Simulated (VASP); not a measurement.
# In3Se in VASP: a series of runs

The runs below take In3Se through single point, with PBE.

Program: VASP 6.6.1. These are calculated values, not measurements. Logs are shortened: lines on timing, memory, paths and dates and some standing lists are left out, and cuts for length are marked.

## 1. The cell of the first run

The typed cell holds 4 atoms: a = 4.794 Å, b = 4.803 Å, c = 4.774 Å, α = 90.40°, β = 89.91°, γ = 90.02°.

## 2. Single point, PBE

The input, INCAR:

```
SYSTEM = In3Se
  ALGO = Normal
  EDIFF = 1E-6
  ENCUT = 520
  GGA = PE
  ISIF = 2
  ISMEAR = 0
  LASPH = .TRUE.
  LCHARG = .FALSE.
  LREAL = .FALSE.
  LWAVE = .FALSE.
  NBANDS = 30
  NELM = 80
  PREC = Accurate
  SIGMA = 0.1
```

The input, KPOINTS:

```
k-points
0
G
  6 6 6
  0 0 0
```

The input, POSCAR:

```
In3Se
1.0
    4.7937309883     -0.0010392344      0.0035528640
   -0.0010392344      4.8027233654     -0.0167690621
    0.0035528640     -0.0167690621      4.7742928897
In Se
3 1
Direct
   -0.0016971394      0.5059387232      0.4904018631
    0.4916757581     -0.0037270354      0.4923255439
    0.4998088013      0.4980509728     -0.0035194149
   -0.0060098120     -0.0035348163     -0.0103759147
```

Potentials or basis: VASP PAW PBE potentials, release 64 (In_d, Se).

The run is started by

```bash
> cat potpaw_PBE.64/In_d/POTCAR potpaw_PBE.64/Se/POTCAR > POTCAR
> mpirun -np 1 vasp_std > vasp.out
```

OUTCAR:

```text
SYSTEM = In3Se
   EDIFF = 1E-6
   ENCUT = 520
   GGA = PE
   ISIF = 2
   ISMEAR = 0
   LASPH = .TRUE.
   LREAL = .FALSE.
   NELM = 80
   PREC = Accurate

 ion  position               nearest neighbor table
   1  0.998  0.506  0.490-   2 3.34   4 3.34   3 3.36   3 3.37   4 3.37   2 3.38   3 3.40   2 3.40
                             4 3.41   3 3.41   2 3.45
   2  0.492  0.996  0.492-   1 3.34   3 3.35   4 3.36   1 3.38   4 3.38   4 3.39   3 3.39   3 3.39
                             4 3.40   1 3.40   3 3.41   1 3.45
   3  0.500  0.498  0.996-   2 3.35   1 3.36   1 3.37   4 3.37   4 3.38   2 3.39   2 3.39   1 3.40
                             2 3.41   4 3.41   1 3.41
   4  0.994  0.996  0.990-   1 3.34   2 3.36   3 3.37   1 3.37   3 3.38   2 3.38   2 3.39   2 3.40
                             3 3.41   1 3.41

  LATTYP: Found a triclinic cell.
 ALAT       =     4.7937324175
 B/A-ratio  =     1.4124018315
 C/A-ratio  =     1.7337329872
 COS(alpha) =     0.0002678135
 COS(beta)  =     0.5756845948
 COS(gamma) =     0.7090617031

  Lattice vectors:

 A1 = (  -4.7937309883,   0.0010392344,  -0.0035528640)
 A2 = (  -4.7972838523,   0.0178082965,  -4.7778457537)
 A3 = (  -4.7891388899,  -4.8184531931,   4.7875090878)

Analysis of symmetry for initial positions (statically):
=====================================================================
 Subroutine PRICEL returns:
 Original cell was already a primitive cell.

 Routine SETGRP: Setting up the symmetry group for a
 triclinic supercell.

 Subroutine GETGRP returns: Found  1 space group operations
 (whereof  1 operations were pure point group operations)
 out of a pool of  2 trial point group operations.

The static configuration has the point symmetry C_1 .

Analysis of symmetry for dynamics (positions and initial velocities):
=====================================================================
 Subroutine PRICEL returns:
 Original cell was already a primitive cell.

 Routine SETGRP: Setting up the symmetry group for a
 triclinic supercell.

 Subroutine GETGRP returns: Found  1 space group operations
 (whereof  1 operations were pure point group operations)
 out of a pool of  2 trial point group operations.

The dynamic configuration has the point symmetry C_1 .

 Subroutine INISYM returns: Found  1 space group operations
 (whereof  1 operations are pure point group operations),
 and found     1 'primitive' translations

----------------------------------------------------------------------------------------

                                     Primitive cell

  volume of cell :     109.9170

  direct lattice vectors                    reciprocal lattice vectors
     4.793730988 -0.001039234  0.003552864     0.208605906  0.000044598 -0.000155081
    -0.001039234  4.802723365 -0.016769062     0.000044598  0.208217762  0.000731304
     0.003552864 -0.016769062  4.774292890    -0.000155081  0.000731304  0.209457785

  length of vectors
     4.793732418  4.802752753  4.774323661     0.208605969  0.208219051  0.209459119

  position of ions in fractional coordinates (direct lattice)
     0.998302861  0.505938723  0.490401863
     0.491675758  0.996272965  0.492325544
     0.499808801  0.498050973  0.996480585
     0.993990188  0.996465184  0.989624085

  ion indices of the primitive-cell ions
   primitive index   ion index
                 1           1
                 2           2
                 3           3
                 4           4

----------------------------------------------------------------------------------------

 KPOINTS: k-points

Automatic generation of k-mesh.
 Grid dimensions read from file:
 generate k-points for:    6    6    6

 Generating k-lattice:

  Cartesian coordinates                     Fractional coordinates (reciprocal lattice)
     0.034767651  0.000007433 -0.000025847     0.166666667  0.000000000  0.000000000
     0.000007433  0.034702960  0.000121884    -0.000000000  0.166666667 -0.000000000
    -0.000025847  0.000121884  0.034909631    -0.000000000  0.000000000  0.166666667

  Length of vectors
     0.034767661  0.034703175  0.034909853

  Shift w.r.t. Gamma in fractional coordinates (k-lattice)
     0.000000000  0.000000000  0.000000000

 Subroutine IBZKPT returns following result:
 ===========================================

 Found    112 irreducible k-points:

 Following reciprocal coordinates:
            Coordinates               Weight
  0.000000  0.000000  0.000000      1.000000
  0.166667 -0.000000  0.000000      2.000000
  0.333333 -0.000000  0.000000      2.000000
  0.500000  0.000000 -0.000000      1.000000
  0.000000  0.166667  0.000000      2.000000
  0.166667  0.166667 -0.000000      2.000000
[... 16 lines left out ...]
  0.333333 -0.000000  0.166667      2.000000
  0.500000  0.000000  0.166667      2.000000
 [... further k-points ...]
   k-points           NKPTS =    112   k-points in BZ     NKDIM =    112   number of bands    NBANDS=     30
   number of dos      NEDOS =    301   number of ions     NIONS =      4
   total plane-waves  NPLWV =  46656
   dimension x,y,z NGX =    36 NGY =   36 NGZ =   36
   dimension x,y,z NGXF=    72 NGYF=   72 NGZF=   72
   ions per type =               3   1
   NGX,Y,Z   is equivalent  to a cutoff of  12.48, 12.46, 12.54 a.u.
   NGXF,Y,Z  is equivalent  to a cutoff of  24.97, 24.92, 25.07 a.u.
 SYSTEM =  In3Se
   PREC   = accura    normal or accurate (medium, high low for compatibility)
   ISTART =      0    job   : 0-new  1-cont  2-samecut
   ICHARG =      2    charge: 1-file 2-atom 10-const
   ISPIN  =      1    spin polarized calculation?
   LNONCOLLINEAR =      F non collinear calculations
   LSORBIT =      F    spin-orbit coupling
   LASPH  =      T    aspherical Exc in radial PAW
   ENCUT  =  520.0 eV  38.22 Ry    6.18 a.u.   8.91  8.93  8.88*2*pi/ulx,y,z
   NELM   =     80;   NELMIN=  2; NELMDL= -5     # of ELM steps
   EDIFF  = 0.1E-05   stopping-criterion for ELM
   LREAL  =      F    real-space projection
   EDIFFG = 0.1E-04   stopping-criterion for IOM
   NSW    =      0    number of steps for IOM
   IBRION =     -1    ionic relax: 0-MD 1-quasi-New 2-CG
   NFREE  =      0    steps in history (QN), initial steepest desc. (CG)
   ISIF   =      2    stress and relaxation
   ISYM   =      2    0-nonsym 1-usesym 2-fastsym
   POTIM  = 0.5000    time-step for ionic-motion
   TEBEG  =    0.0;   TEEND  =   0.0 temperature during run
   PSTRESS=    0.0 pullay stress
   NELECT =      45.0000    total number of electrons
   NUPDOWN=      -1.0000    fix difference up-down
   EMIN   =  10.00;   EMAX   =-10.00  energy-range for DOS
   EFERMI =   0.00;   METHOD = LEGACY
   ISMEAR =     0;   SIGMA  =   0.10  broadening in eV -4-tet -1-fermi 0-gaus
   EFERMI_NEDOS =   21; number of points for ismear=-14 and -15
   IALGO  =     38    algorithm
   IMIX   =      4    mixing-type and parameters
     AMIX     =   0.40;   BMIX     =  1.00
     AMIX_MAG =   1.60;   BMIX_MAG =  1.00
  volume/ion in A,a.u.               =      27.48       185.44
  Fermi-wavevector in a.u.,A,eV,Ry     =   1.215600  2.297151 20.105110  1.477684
  Thomas-Fermi vector in A             =   2.350982
   LORBIT       =      0    0 simple, 1 ext, 2 COOP (PROOUT), +10 PAW based schemes
   GGA     = PE    functional components
   LHFCALC =     F    Hartree Fock is set to
   AEXX    =    0.0000 exact exchange contribution
   IVDW    =     0    specifies the selected vdW correction
   LEPSILON=     F    determine dielectric tensor
   LRPA    =     F    only Hartree local field effects (RPA)
 non-spin polarized calculation
 Gauss-broadening in eV      SIGMA  =   0.10
  energy-cutoff  :      520.00
  volume of cell :      109.92
 maximum number of plane-waves:      3000
   NGX = 17   NGY = 17   NGZ = 17

 number of electron      44.9999996 magnetization

 Free energy of the ion-electron system (eV)
  ---------------------------------------------------
  ext. energy  EPLUGINS =         0.00000000
  ---------------------------------------------------
  free energy    TOTEN  =       -11.68369374 eV

  energy without entropy =      -11.67508188  energy(sigma->0) =      -11.67938781

 E-fermi :   6.1320     XC(G=0):  -9.7770

 val. band max:        5.9882392275   @ k =   0.5000   0.0000  -0.0000
 cond. band min:       6.1407615306   @ k =   0.5000   0.0000   0.1667
 fundamental gap:      0.1525223031
 Fermi energy:         6.1320283389

 k-point     1 :       0.0000    0.0000    0.0000
  band No.  band energies     occupation
      1      -8.7553      2.00000
      2      -8.7542      2.00000
      3      -8.7507      2.00000
      4      -8.7464      2.00000
      5      -8.6352      2.00000
      6      -8.6281      2.00000
[... 22 lines left out ...]
     29      11.3415      0.00000
     30      12.8543      0.00000

 k-point     2 :       0.1667   -0.0000    0.0000
  band No.  band energies     occupation
      1      -8.7473      2.00000
      2      -8.7326      2.00000
      3      -8.7280      2.00000
      4      -8.7217      2.00000
      5      -8.6300      2.00000
      6      -8.6143      2.00000
[... 22 lines left out ...]
     29      12.0138      0.00000
     30      13.0218      0.00000

 k-point     3 :       0.3333   -0.0000    0.0000
  band No.  band energies     occupation
      1      -8.7382      2.00000
      2      -8.6743      2.00000
      3      -8.6597      2.00000
      4      -8.6546      2.00000
      5      -8.6211      2.00000
      6      -8.5746      2.00000
[... 22 lines left out ...]
     29      11.9368      0.00000
     30      12.4310      0.00000

 k-point     4 :       0.5000    0.0000   -0.0000
  band No.  band energies     occupation
      1      -8.7333      2.00000
      2      -8.6384      2.00000
      3      -8.6051      2.00000
      4      -8.5853      2.00000
      5      -8.5811      2.00000
      6      -8.5441      2.00000
[... 616 lines left out ...]
     29      12.0569      0.00000
     30      12.5639      0.00000

 k-point    23 :       0.3333   -0.0000    0.1667
  band No.  band energies     occupation
      1      -8.7169      2.00000
      2      -8.6811      2.00000
      3      -8.6493      2.00000
      4      -8.6375      2.00000
      5      -8.6109      2.00000
      6      -8.5631      2.00000
[... 22 lines left out ...]
     29      10.9102      0.00000
     30      11.5264      0.00000

 k-point    24 :       0.5000    0.0000    0.1667
  band No.  band energies     occupation
      1      -8.7111      2.00000
      2      -8.6373      2.00000
      3      -8.6113      2.00000
      4      -8.5934      2.00000
      5      -8.5845      2.00000
      6      -8.5461      2.00000
[... 22 lines left out ...]
     29      10.8601      0.00000
     30      11.6181      0.00000

 [... further k-points ...]

------------------------ aborting loop because EDIFF is reached ----------------------------------------

  FORCE on cell =-STRESS in cart. coord.  units (eV):
  Direction    XX          YY          ZZ          XY          YZ          ZX
  --------------------------------------------------------------------------------------
  -------------------------------------------------------------------------------------
  Total        0.0008115      0.0015865     -0.0086603      0.0110469      0.0198652     -0.0057707
  in kB        0.0118293      0.0231249     -0.1262343      0.1610228      0.2895597     -0.0841150
  external PRESSURE =      -0.0304267 kB  Pullay stress =       0.0000000 kB

 VOLUME and BASIS-vectors are now :
 -----------------------------------------------------------------------------
  energy-cutoff  :      520.00
  volume of cell :      109.92
      direct lattice vectors                 reciprocal lattice vectors
     4.793730988 -0.001039234  0.003552864     0.208605906  0.000044598 -0.000155081
    -0.001039234  4.802723365 -0.016769062     0.000044598  0.208217762  0.000731304
     0.003552864 -0.016769062  4.774292890    -0.000155081  0.000731304  0.209457785

 POSITION                                       TOTAL-FORCE (eV/Angst)
 -----------------------------------------------------------------------------------
      4.78681      2.42062      2.33638        -0.023360     -0.048726      0.030953
      2.35768      4.77606      2.33555         0.023425      0.071470      0.026817
      2.39897      2.37477      4.75091         0.004208     -0.030692     -0.050007
      4.76740      4.76812      4.71158        -0.004272      0.007948     -0.007763
 -----------------------------------------------------------------------------------
    total drift:                                0.000018      0.001074     -0.000349

  FREE ENERGIE OF THE ION-ELECTRON SYSTEM (eV)
  ---------------------------------------------------
  free  energy   TOTEN  =       -11.6836937391 eV

  energy  without entropy=      -11.6750818806  energy(sigma->0) =      -11.67938781
```

Run time: 2.4 min. Hardware: 1 thread of Intel Xeon Platinum 8488C (Sapphire Rapids), shared host; peak memory 0.41 GiB.

What came out:

```
Free energy            : -11.6837 eV
Pressure               : 0.0 GPa
Largest force          : 0.080 eV/Å
Band gap on the k mesh : zero (an odd number of electrons rules out a gap without spin polarisation)
```

Forces on the atoms (eV/Å):
```
In  -0.023 -0.049  0.031
In   0.023  0.071  0.027
In   0.004 -0.031 -0.050
Se  -0.004  0.008 -0.008
```

Levels at points of the mesh, in eV from the Fermi level:
```
           k point  band 20  band 21  band 22  band 23  band 24  band 25
(0.00, 0.00, 0.00)    -3.35    -2.32    -2.26     1.01     1.05     1.10
(0.50, 0.00, 0.00)    -2.53    -1.74    -1.13    -0.22    -0.14     1.32
(0.00, 0.50, 0.00)    -2.54    -1.72    -1.13    -0.20    -0.16     1.33
(0.50, 0.50, 0.00)    -2.05    -0.93    -0.75    -0.73     1.36     1.71
(0.00, 0.00, 0.50)    -2.54    -1.75    -1.14    -0.19    -0.18     1.30
(0.50, 0.00, 0.50)    -2.06    -0.95    -0.80    -0.79     1.28     1.65
(0.00, 0.50, 0.50)    -2.05    -0.94    -0.79    -0.77     1.31     1.60
(0.50, 0.50, 0.50)    -4.27    -4.26    -4.22    -3.30     2.90     2.94
```

Caveat: spin-orbit coupling is left out, which moves the levels of the heavy elements.

[end of part 1 of 2]

The gap in the log of VASP goes by the Fermi energy; the results here count the filled bands.